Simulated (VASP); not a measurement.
# Ge3I (Fm-3m) in VASP: a series of runs

Runs on Ge3I. Level: PBE. Tasks: relaxation of cell and atoms, single point.

Everything below comes from runs of VASP 6.6.1. Logs are shortened: lines on timing, memory, paths and dates and some standing lists are left out, and cuts for length are marked.

## (1) The cell of the first run

Symmetry: Fm-3m, No. 225, cubic system. Conventional cell: a = 7.980 Å, b = 7.980 Å, c = 7.980 Å, α = 90.00°, β = 90.00°, γ = 90.00°. Within 4.5 Å of Ge (site symmetry m-3m) lie 8 Ge at 3.46 Å and 6 I at 3.99 Å. Within 4.5 Å of Ge (site symmetry -43m) lie 10 Ge at 3.46 to 3.99 Å and 4 I at 3.46 Å. Within 4.5 Å of I (site symmetry m-3m) lie 14 Ge at 3.46 to 3.99 Å.

The cell was generated, and may not be a known phase.

## (2) Relaxation of cell and atoms, PBE

Contents of INCAR:

```
  ALGO = Normal
  EDIFF = 1E-7
  EDIFFG = -0.08
  ENCUT = 500
  GGA = PE
  GGA_COMPAT = F
  IBRION = 2
  ISIF = 3
  ISMEAR = 0
  LASPH = T
  LCHARG = F
  LREAL = F
  LWAVE = F
  NELM = 120
  NELMIN = 4
  NSW = 36
  PREC = Accurate
  SIGMA = 0.2
```

Contents of KPOINTS:

```
k-points
0
Gamma
  4 4 4
```

Contents of POSCAR:

```
Ge3I
1.0
    0.0000000000      3.9900522800      3.9900522800
    3.9900522800      0.0000000000      3.9900522800
    3.9900522800      3.9900522800      0.0000000000
Ge I
3 1
Direct
    0.5000000000      0.5000000000      0.5000000000
    0.2500000000      0.2500000000      0.2500000000
    0.7500000000      0.7500000000      0.7500000000
    0.0000000000      0.0000000000      0.0000000000
```

Potentials or basis: VASP PAW PBE potentials, release 64 (Ge_d, I).

Command:

```sh
$ cat potpaw_PBE.64/Ge_d/POTCAR potpaw_PBE.64/I/POTCAR > POTCAR
$ mpirun -np 1 vasp_std > vasp.out
```

OUTCAR:

```text
EDIFF = 1E-7
   EDIFFG = -0.08
   ENCUT = 500
   GGA = PE
   IBRION = 2
   ISIF = 3
   ISMEAR = 0
   LASPH = T
   LREAL = F
   NELM = 120
   NELMIN = 4
   NSW = 36
   PREC = Accurate

 ion  position               nearest neighbor table
   1  0.500  0.500  0.500-
   2  0.250  0.250  0.250-
   3  0.750  0.750  0.750-
   4  0.000  0.000  0.000-

  LATTYP: Found a face centered cubic cell.
 ALAT       =     7.9801045600

  Lattice vectors:

 A1 = (   0.0000000000,   3.9900522800,   3.9900522800)
 A2 = (   3.9900522800,   0.0000000000,   3.9900522800)
 A3 = (   3.9900522800,   3.9900522800,   0.0000000000)

Analysis of symmetry for initial positions (statically):
=====================================================================
 Subroutine PRICEL returns:
 Original cell was already a primitive cell.

 Routine SETGRP: Setting up the symmetry group for a
 face centered cubic supercell.

 Subroutine GETGRP returns: Found 48 space group operations
 (whereof 48 operations were pure point group operations)
 out of a pool of 48 trial point group operations.

The static configuration has the point symmetry O_h .

Analysis of symmetry for dynamics (positions and initial velocities):
=====================================================================
 Subroutine PRICEL returns:
 Original cell was already a primitive cell.

 Routine SETGRP: Setting up the symmetry group for a
 face centered cubic supercell.

 Subroutine GETGRP returns: Found 48 space group operations
 (whereof 48 operations were pure point group operations)
 out of a pool of 48 trial point group operations.

The dynamic configuration has the point symmetry O_h .

 Subroutine INISYM returns: Found 48 space group operations
 (whereof 48 operations are pure point group operations),
 and found     1 'primitive' translations

----------------------------------------------------------------------------------------

                                     Primitive cell

  volume of cell :     127.0474

  direct lattice vectors                    reciprocal lattice vectors
     0.000000000  3.990052280  3.990052280    -0.125311641  0.125311641  0.125311641
     3.990052280  0.000000000  3.990052280     0.125311641 -0.125311641  0.125311641
     3.990052280  3.990052280  0.000000000     0.125311641  0.125311641 -0.125311641

  length of vectors
     5.642786049  5.642786049  5.642786049     0.217046129  0.217046129  0.217046129

  position of ions in fractional coordinates (direct lattice)
     0.500000000  0.500000000  0.500000000
     0.250000000  0.250000000  0.250000000
     0.750000000  0.750000000  0.750000000
     0.000000000  0.000000000  0.000000000

  ion indices of the primitive-cell ions
   primitive index   ion index
                 1           1
                 2           2
                 3           3
                 4           4

----------------------------------------------------------------------------------------

 KPOINTS: k-points

Automatic generation of k-mesh.
 Grid dimensions read from file:
 generate k-points for:    4    4    4

 Generating k-lattice:

  Cartesian coordinates                     Fractional coordinates (reciprocal lattice)
    -0.031327910  0.031327910  0.031327910     0.250000000  0.000000000  0.000000000
     0.031327910 -0.031327910  0.031327910     0.000000000  0.250000000  0.000000000
     0.031327910  0.031327910 -0.031327910     0.000000000  0.000000000  0.250000000

  Length of vectors
     0.054261532  0.054261532  0.054261532

  Shift w.r.t. Gamma in fractional coordinates (k-lattice)
     0.000000000  0.000000000  0.000000000

 Subroutine IBZKPT returns following result:
 ===========================================

 Found      8 irreducible k-points:

 Following reciprocal coordinates:
            Coordinates               Weight
  0.000000  0.000000  0.000000      1.000000
  0.250000  0.000000  0.000000      8.000000
  0.500000  0.000000  0.000000      4.000000
  0.250000  0.250000  0.000000      6.000000
  0.500000  0.250000  0.000000     24.000000
 -0.250000  0.250000  0.000000     12.000000
  0.500000  0.500000  0.000000      3.000000
 -0.250000  0.500000  0.250000      6.000000
   k-points           NKPTS =      8   k-points in BZ     NKDIM =      8   number of bands    NBANDS=     29
   number of dos      NEDOS =    301   number of ions     NIONS =      4
   total plane-waves  NPLWV =  74088
   dimension x,y,z NGX =    42 NGY =   42 NGZ =   42
   dimension x,y,z NGXF=    84 NGYF=   84 NGZF=   84
   ions per type =               3   1
   NGX,Y,Z   is equivalent  to a cutoff of  12.37, 12.37, 12.37 a.u.
   NGXF,Y,Z  is equivalent  to a cutoff of  24.75, 24.75, 24.75 a.u.
 SYSTEM =  unknown system
   PREC   = accura    normal or accurate (medium, high low for compatibility)
   ISTART =      0    job   : 0-new  1-cont  2-samecut
   ICHARG =      2    charge: 1-file 2-atom 10-const
   ISPIN  =      1    spin polarized calculation?
   LNONCOLLINEAR =      F non collinear calculations
   LSORBIT =      F    spin-orbit coupling
   LASPH  =      T    aspherical Exc in radial PAW
   ENCUT  =  500.0 eV  36.75 Ry    6.06 a.u.  10.29 10.29 10.29*2*pi/ulx,y,z
   NELM   =    120;   NELMIN=  4; NELMDL= -5     # of ELM steps
   EDIFF  = 0.1E-06   stopping-criterion for ELM
   LREAL  =      F    real-space projection
   EDIFFG = -.8E-01   stopping-criterion for IOM
   NSW    =     36    number of steps for IOM
   IBRION =      2    ionic relax: 0-MD 1-quasi-New 2-CG
   NFREE  =      1    steps in history (QN), initial steepest desc. (CG)
   ISIF   =      3    stress and relaxation
   ISYM   =      2    0-nonsym 1-usesym 2-fastsym
   POTIM  = 0.5000    time-step for ionic-motion
   TEBEG  =    0.0;   TEEND  =   0.0 temperature during run
   PSTRESS=    0.0 pullay stress
   NELECT =      49.0000    total number of electrons
   NUPDOWN=      -1.0000    fix difference up-down
   EMIN   =  10.00;   EMAX   =-10.00  energy-range for DOS
   EFERMI =   0.00;   METHOD = LEGACY
   ISMEAR =     0;   SIGMA  =   0.20  broadening in eV -4-tet -1-fermi 0-gaus
   EFERMI_NEDOS =   21; number of points for ismear=-14 and -15
   IALGO  =     38    algorithm
   IMIX   =      4    mixing-type and parameters
     AMIX     =   0.40;   BMIX     =  1.00
     AMIX_MAG =   1.60;   BMIX_MAG =  1.00
  volume/ion in A,a.u.               =      31.76       214.34
  Fermi-wavevector in a.u.,A,eV,Ry     =   1.191658  2.251907 19.320934  1.420049
  Thomas-Fermi vector in A             =   2.327714
   LORBIT       =      0    0 simple, 1 ext, 2 COOP (PROOUT), +10 PAW based schemes
   GGA     = PE    functional components
   LHFCALC =     F    Hartree Fock is set to
   AEXX    =    0.0000 exact exchange contribution
   IVDW    =     0    specifies the selected vdW correction
   LEPSILON=     F    determine dielectric tensor
   LRPA    =     F    only Hartree local field effects (RPA)
 conjugate gradient relaxation of ions
 non-spin polarized calculation
 Gauss-broadening in eV      SIGMA  =   0.20
  energy-cutoff  :      500.00
  volume of cell :      127.05
 maximum number of plane-waves:      3250
 NGX is ok and might be reduce to    42

--------------------------------------- Ionic step        1  -------------------------------------------

 number of electron      49.0000006 magnetization

 Free energy of the ion-electron system (eV)
  ---------------------------------------------------
  ext. energy  EPLUGINS =         0.00000000
  ---------------------------------------------------
  free energy    TOTEN  =       -11.83828305 eV

  energy without entropy =      -11.72392185  energy(sigma->0) =      -11.78110245

 E-fermi :   3.4574     XC(G=0):  -9.0706

 val. band max:        3.4355531019   @ k =   0.5000   0.5000   0.0000
 cond. band min:       3.4588995931   @ k =  -0.2500   0.2500   0.0000
 fundamental gap:      0.0233464912
 Fermi energy:         3.4574051450

 k-point     1 :       0.0000    0.0000    0.0000
  band No.  band energies     occupation
      1     -21.7070      2.00000
      2     -21.7070      2.00000
      3     -21.7049      2.00000
      4     -21.7049      2.00000
      5     -21.7049      2.00000
      6     -21.7025      2.00000
[... 21 lines left out ...]
     28       3.1037      1.98761
     29       7.4561      0.00000

 k-point     2 :       0.2500    0.0000    0.0000
  band No.  band energies     occupation
      1     -21.7061      2.00000
      2     -21.7061      2.00000
      3     -21.7046      2.00000
      4     -21.7045      2.00000
      5     -21.7045      2.00000
      6     -21.7029      2.00000
[... 557 lines left out ...]
  FORCE on cell =-STRESS in cart. coord.  units (eV):
  Direction    XX          YY          ZZ          XY          YZ          ZX
  --------------------------------------------------------------------------------------
  -------------------------------------------------------------------------------------
  Total       -0.3460852     -0.3460852     -0.3460852     -0.0000000      0.0000000      0.0000000
  in kB       -5.8365600     -5.8365600     -5.8365600     -0.0000000      0.0000000      0.0000000
  external PRESSURE =      -5.8365600 kB  Pullay stress =       0.0000000 kB

 VOLUME and BASIS-vectors are now :
 -----------------------------------------------------------------------------
  energy-cutoff  :      500.00
  volume of cell :       95.00
      direct lattice vectors                 reciprocal lattice vectors
    -0.000000000  3.621614601  3.621614601    -0.138059969  0.138059969  0.138059969
     3.621614601 -0.000000000  3.621614601     0.138059969 -0.138059969  0.138059969
     3.621614601  3.621614601  0.000000000     0.138059969  0.138059969 -0.138059969

 POSITION                                       TOTAL-FORCE (eV/Angst)
 -----------------------------------------------------------------------------------
      3.62161      3.62161      3.62161         0.000000      0.000000     -0.000000
      1.81081      1.81081      1.81081        -0.000000     -0.000000     -0.000000
      5.43242      5.43242      5.43242         0.000000      0.000000      0.000000
      0.00000     -0.00000      0.00000         0.000000      0.000000     -0.000000
 -----------------------------------------------------------------------------------
    total drift:                               -0.000000     -0.000000      0.000000

  FREE ENERGIE OF THE ION-ELECTRON SYSTEM (eV)
  ---------------------------------------------------
  free  energy   TOTEN  =       -12.7323176132 eV

  energy  without entropy=      -12.6426111382  energy(sigma->0) =      -12.68746438

--------------------------------------- Ionic step        4  -------------------------------------------

 number of electron      49.0000011 magnetization

 Free energy of the ion-electron system (eV)
  ---------------------------------------------------
  ext. energy  EPLUGINS =         0.00000000
  ---------------------------------------------------
  free energy    TOTEN  =       -12.73473351 eV

  energy without entropy =      -12.64820520  energy(sigma->0) =      -12.69146935

 E-fermi :   6.2830     XC(G=0): -10.4681

 val. band max:        6.2574179434   @ k =  -0.2500   0.2500   0.0000
 cond. band min:       6.4712913777   @ k =   0.2500   0.0000   0.0000
 fundamental gap:      0.2138734343
 Fermi energy:         6.2829884212

 k-point     1 :       0.0000    0.0000    0.0000
  band No.  band energies     occupation
      1     -18.5591      2.00000
      2     -18.5591      2.00000
      3     -18.5550      2.00000
      4     -18.5550      2.00000
      5     -18.5550      2.00000
      6     -18.5466      2.00000
[... 21 lines left out ...]
     28       5.5660      2.00000
     29      10.0856      0.00000

 k-point     2 :       0.2500    0.0000    0.0000
  band No.  band energies     occupation
      1     -18.5555      2.00000
      2     -18.5555      2.00000
      3     -18.5549      2.00000
      4     -18.5539      2.00000
      5     -18.5539      2.00000
      6     -18.5477      2.00000
[... 218 lines left out ...]
  FORCE on cell =-STRESS in cart. coord.  units (eV):
  Direction    XX          YY          ZZ          XY          YZ          ZX
  --------------------------------------------------------------------------------------
  -------------------------------------------------------------------------------------
  Total        0.0548690      0.0548690      0.0548690     -0.0000000     -0.0000000      0.0000000
  in kB        0.9411861      0.9411861      0.9411861     -0.0000000     -0.0000000      0.0000000
  external PRESSURE =       0.9411861 kB  Pullay stress =       0.0000000 kB

 VOLUME and BASIS-vectors are now :
 -----------------------------------------------------------------------------
  energy-cutoff  :      500.00
  volume of cell :       93.40
      direct lattice vectors                 reciprocal lattice vectors
    -0.000000000  3.601172858  3.601172858    -0.138843654  0.138843654  0.138843654
     3.601172858 -0.000000000  3.601172858     0.138843654 -0.138843654  0.138843654
     3.601172858  3.601172858  0.000000000     0.138843654  0.138843654 -0.138843654

 POSITION                                       TOTAL-FORCE (eV/Angst)
 -----------------------------------------------------------------------------------
      3.60117      3.60117      3.60117        -0.000000     -0.000000     -0.000000
      1.80059      1.80059      1.80059        -0.000000     -0.000000     -0.000000
      5.40176      5.40176      5.40176         0.000000      0.000000      0.000000
      3.60117      7.20235      3.60117        -0.000000     -0.000000     -0.000000
 -----------------------------------------------------------------------------------
    total drift:                               -0.000000     -0.000000      0.000000

  FREE ENERGIE OF THE ION-ELECTRON SYSTEM (eV)
  ---------------------------------------------------
  free  energy   TOTEN  =       -12.7347335096 eV

  energy  without entropy=      -12.6482051991  energy(sigma->0) =      -12.69146935

 reached required accuracy - stopping structural energy minimisation
```

Wall time 2.2 min (1 thread of Intel Xeon 8481C, shared host); peak memory 0.28 GiB.

Results:

| Item | Value |
| --- | --- |
| Free energy | -12.7347 eV |
| Relaxed volume | 23.35 Å³/atom |
| Relaxed cell | a = 5.093 Å, b = 5.093 Å, c = 5.093 Å, α = 60.00°, β = 60.00°, γ = 60.00° |
| Space group after relaxing (to 0.1 Å) | Fm-3m (No. 225) |
| Energy gained by relaxing | 224.1 meV/atom |
| Ionic steps | 4 |
| Pressure after relaxing | 0.1 GPa |
| Band gap on the k mesh | zero (an odd number of electrons rules out a gap without spin polarisation) |

Step by step:
```csv
step,energy change (eV),largest force (eV/Å),pressure (GPa),volume (Å³)
1,0.0000,0.0000,-6.68,127.05
2,-0.7707,0.0000,-3.49,104.22
3,-0.8940,0.0000,-0.58,95.00
4,-0.8965,0.0000,0.09,93.40
```

Final structure:
```
Ge I
1.0
     0.00000    3.60117    3.60117
     3.60117    0.00000    3.60117
     3.60117    3.60117    0.00000
Ge I
3 1
Direct
  0.50000 0.50000 0.50000
  0.25000 0.25000 0.25000
  0.75000 0.75000 0.75000
  0.00000 0.00000 0.00000
```

Caveat: the volume moved by over 15 % at a fixed basis, so the end points are rough; spin-orbit coupling is left out, which moves the levels of the heavy elements; an odd number of electrons without spin polarisation forces a metal; a magnetic or distorted state may lie lower.

## (3) Single point, PBE

This run uses another cell than the first one, of 23.39 Å³/atom.

Contents of INCAR:

```
  PREC = Accurate
  ENCUT = 500
  EDIFF = 1E-6
  ISMEAR = 0
  SIGMA = 0.2
  LREAL = F
  LASPH = T
  NELM = 120
  ALGO = Normal
  ISIF = 2
  LWAVE = F
  LCHARG = F
  GGA = PE
  NBANDS = 32
  GGA_COMPAT = F
```

Contents of KPOINTS:

```
Automatic mesh
0
Gamma
  4 4 4
```

Contents of POSCAR:

```
Ge3I
1.0
    0.0000000000      3.6031266742      3.6031266742
    3.6031266742      0.0000000000      3.6031266742
    3.6031266742      3.6031266742      0.0000000000
Ge I
3 1
Direct
    0.5000000000      0.5000000000      0.5000000000
    0.2500000000      0.2500000000      0.2500000000
    0.7500000000      0.7500000000      0.7500000000
    0.0000000000      0.0000000000      0.0000000000
```

Potentials or basis: VASP PAW PBE potentials, release 64 (Ge_d, I).

Command:

```sh
$ cat potpaw_PBE.64/Ge_d/POTCAR potpaw_PBE.64/I/POTCAR > POTCAR
$ mpirun -np 1 vasp_std > vasp.out
```

It took 16 s on 1 thread of Intel Xeon 8481C, shared host; peak memory 0.24 GiB.

It converged, with:

```yaml
Free_energy: -12.7309 eV
Pressure: 0.0 GPa
Band_gap_on_the_k_mesh: zero (an odd number of electrons rules out a gap without spin polarisation)
```

Levels at points of the mesh, in eV from the Fermi level:
| k point | band 22 | band 23 | band 24 | band 25 | band 26 | band 27 | band 28 | band 29 |
| --- | --- | --- | --- | --- | --- | --- | --- | --- |
| (0.00, 0.00, 0.00) | -4.05 | -1.69 | -1.69 | -1.69 | -0.71 | -0.71 | -0.71 | 3.81 |
| (0.50, 0.00, 0.00) | -2.34 | -2.34 | -1.93 | -0.04 | 1.89 | 1.89 | 2.91 | 2.91 |
| (0.50, 0.50, 0.00) | -1.24 | 0.30 | 0.30 | 0.68 | 2.03 | 2.03 | 2.54 | 3.20 |

Caveat: the k points lie up to 0.38 Å⁻¹ apart, too coarse for converged energies and pressures of a metal; spin-orbit coupling is left out, which moves the levels of the heavy elements; an odd number of electrons without spin polarisation forces a metal; a magnetic or distorted state may lie lower.

The gap in the log of VASP goes by the Fermi energy; the results here count the filled bands.